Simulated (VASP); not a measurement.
Cd:

```xyz
2
Lattice="2.9789 0.0000 0.0000 -1.4894 2.5798 0.0000 0.0000 0.0000 5.6177" Properties=species:S:1:pos:R:3 pbc="T T T"
Cd    0.0000    1.7199    1.4044
Cd    1.4894    0.8599    4.2132
```

| Property | Result |
| --- | --- |
| Program | VASP 6.6.1 |
| Task | relaxation of cell and atoms |
| Functional | PBE |
| Potentials or basis | VASP PAW PBE potentials, release 64 (Cd) |
| Cutoff | 500 eV |
| k mesh | 7 × 7 × 3 |
| Occupations | fermi-dirac, width 0.05 eV |
| Spin | no spin polarisation |

At the start: pressure 3.2 GPa; volume 21.59 Å³/atom.

Task: How do energy, volume and symmetry change on relaxing?

Result: Over 5 steps the energy falls by 13.4 meV/atom and the volume is 22.95 Å³/atom (+6.3 %); space group P6_3/mmc (No. 194, to 0.1 Å) before and after.

Step by step:
```csv
step,energy change (eV),largest force (eV/Å),pressure (GPa),volume (Å³)
1,0.0000,0.0000,3.15,43.17
2,-0.0243,0.0000,-0.18,45.88
3,-0.0244,0.0000,-0.07,45.77
4,-0.0264,0.0000,-0.06,45.85
5,-0.0268,0.0000,-0.05,45.90
```

Final structure:
```cif
data_structure
_symmetry_space_group_name_H-M 'P 1'
_symmetry_Int_Tables_number 1
_cell_length_a 3.0195
_cell_length_b 3.0195
_cell_length_c 5.8138
_cell_angle_alpha 90.000
_cell_angle_beta 90.000
_cell_angle_gamma 120.000
_cell_volume 45.90
loop_
_atom_site_label
_atom_site_type_symbol
_atom_site_fract_x
_atom_site_fract_y
_atom_site_fract_z
_atom_site_occupancy
Cd1 Cd 0.33333 0.66667 0.25000 1
Cd2 Cd 0.66667 0.33333 0.75000 1
```

Caveat: the k points lie up to 0.36 Å⁻¹ apart in the final cell, too coarse for converged energies and pressures of a metal.

Time and hardware: the PBE cell relaxation behind this (2 atoms in its input) took 51 s of wall time on one MPI rank of Intel Xeon 8481C. Launch command: `mpirun -np 1 vasp_std > vasp.out`. The host was shared, so the time is rough.
